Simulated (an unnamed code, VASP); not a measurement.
Two plane-wave programs on In3H2

The input INCAR:

```
SYSTEM = In3H2
PREC = Accurate
ENCUT = 600
EDIFF = 1E-6
ISMEAR = 0
SIGMA = 0.1
LREAL = .FALSE.
LASPH = .TRUE.
NELM = 60
ALGO = Normal
ISIF = 3
LWAVE = .FALSE.
LCHARG = .FALSE.
GGA = PE
IBRION = 2
NSW = 100
EDIFFG = -0.01
```

File KPOINTS:

```
regular mesh
0
G
  12 12 6
  0 0 0
```

File POSCAR:

```
In3H2
1.0
    3.5931549402      0.0000000000      0.0000000000
   -1.7965774701      3.1117634579      0.0000000000
    0.0000000000      0.0000000000      8.5060516263
In H
3 2
Direct
    0.0000000000      0.0000000000      0.0000000000
    0.3333333333      0.6666666667      0.6565128658
    0.6666666667      0.3333333333      0.3434871342
    0.3333333333      0.6666666667      0.2482002710
    0.6666666667      0.3333333333      0.7517997290
```

Input for the unnamed code:

```yaml
crystal:
  lattice:
    - [3.5931549402, 0.0, 0.0]
    - [-1.7965774701, 3.1117634579, 0.0]
    - [0.0, 0.0, 8.5060516263]
  atoms:
    - { symbol: In, position: [0.0, 0.0, 0.0] }
    - { symbol: In, position: [0.3333333333, 0.6666666667, 0.6565128658] }
    - { symbol: In, position: [0.6666666667, 0.3333333333, 0.3434871342] }
    - { symbol: H, position: [0.3333333333, 0.6666666667, 0.248200271] }
    - { symbol: H, position: [0.6666666667, 0.3333333333, 0.751799729] }
basis:
  ecutwfc: 420
kpoints:
  mp_grid: { grid: [12, 12, 6] }
hamiltonian:
  xc: pbe
scf:
  occupations: { method: gaussian, width: 0.1 }
output:
  forces: true
  stress: true
  eigenvalues: true
relax:
  adjacent_minimum: "off"
  f_tol: 0.01
  max_steps: 80
  cell: { stress_tol: 0.05 }
```

Alike in both runs: task relaxation of cell and atoms; functional PBE; k mesh 12 × 12 × 6; occupations gaussian, width 0.1 eV; no spin polarisation.

|  | VASP | unnamed code |
| --- | --- | --- |
| version | VASP 6.6.1 | unnamed code |
| potentials or method | VASP PAW PBE potentials, release 64 (In_d, H) | scalar-relativistic, plane waves, PAW |
| plane-wave cutoff (eV) | 600 | 420 |
| valence electrons in the cell | 41 | 41 |

|  | VASP | unnamed code | unnamed code less VASP |
| --- | --- | --- | --- |
| gap on the k mesh at the Fermi level, each at its own relaxed structure (eV) | none | none | - |
| relaxed volume (Å³/atom) | 18.83 | 18.83 | -0.002 |
| relaxed length of the cell vector where the two differ most in proportion (Å) | 8.520 | 8.523 | +0.0032 |

A gap of «none» marks a metal or a gap that the smearing closes.

Noted on VASP's run: too few bands were computed for a metal, which touches its energy and stress.

Time and hardware:

|  | unnamed code | VASP |
| --- | --- | --- |
| wall time | 125 s | not given |
| run on | 1 thread | 1 core |
| processor | Intel Xeon Platinum 8259CL (Skylake/Cascade Lake) | Intel Xeon Platinum 8488C (Sapphire Rapids) |
| launch command | `dft run input.yaml --threads 1 --pin off --max-ram 2560MiB --backend cpu --events-out ev --progress --plain --runs-dir out` | `mpirun -np 1 vasp_std > vasp.out` |

Each time is that of a single run on a host shared with other jobs, which can slow it. The unnamed code's time covers its whole relaxation, of 7 steps. The unnamed code was a development build. These times show the scale of the cost.
